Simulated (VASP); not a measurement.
Write the native input for VASP 6.6.1 that does the following.

```
Task                   : single point
Functional             : LDA
Potentials or basis    : VASP PAW LDA potentials, release 64 (Mg, Rh_pv)
Cutoff                 : 600 eV
k mesh                 : 11 × 11 × 11
Occupations            : fermi-dirac, width 0.1 eV
Spin                   : no spin polarisation
Dipole correction      : no
Further INCAR settings : ALGO = Normal; EDIFF = 1e-06; NBANDS = 16
```

The structure of MgRh lies in POSCAR:

```
MgRh
1.0
    3.0992000000      0.0000000000      0.0000000000
    0.0000000000      3.0992000000      0.0000000000
    0.0000000000      0.0000000000      3.0992000000
Mg Rh
1 1
Direct
    0.0000000000      0.0000000000      0.0000000000
    0.5000000000      0.5000000000      0.5000000000
```

The input as run:

INCAR

```
SYSTEM = MgRh
ALGO = Normal
EDIFF = 1E-6
ENCUT = 600
GGA_COMPAT = .False.
ISIF = 2
ISMEAR = -1
LASPH = .True.
LCHARG = .False.
LREAL = .False.
LWAVE = .False.
NBANDS = 16
NELM = 120
PREC = Accurate
SIGMA = 0.1
```

KPOINTS

```
k-points
0
Gamma
  11 11 11
  0 0 0
```

Potentials or basis: VASP PAW LDA potentials, release 64 (Mg, Rh_pv).

Command:

```console
$ cat potpaw_LDA.64/Mg/POTCAR potpaw_LDA.64/Rh_pv/POTCAR > POTCAR
$ mpirun -np 1 vasp_std > vasp.out
```

It gave:

| Item | Value |
| --- | --- |
| Pressure | -6.6 GPa |
| Band gap on the k mesh | zero (an odd number of electrons rules out a gap without spin polarisation) |

Caveat: the cell stands under tension.

Run time: 35 s on 1 thread of Intel Xeon 8481C, with other jobs on the host, peak memory 0.16 GiB.
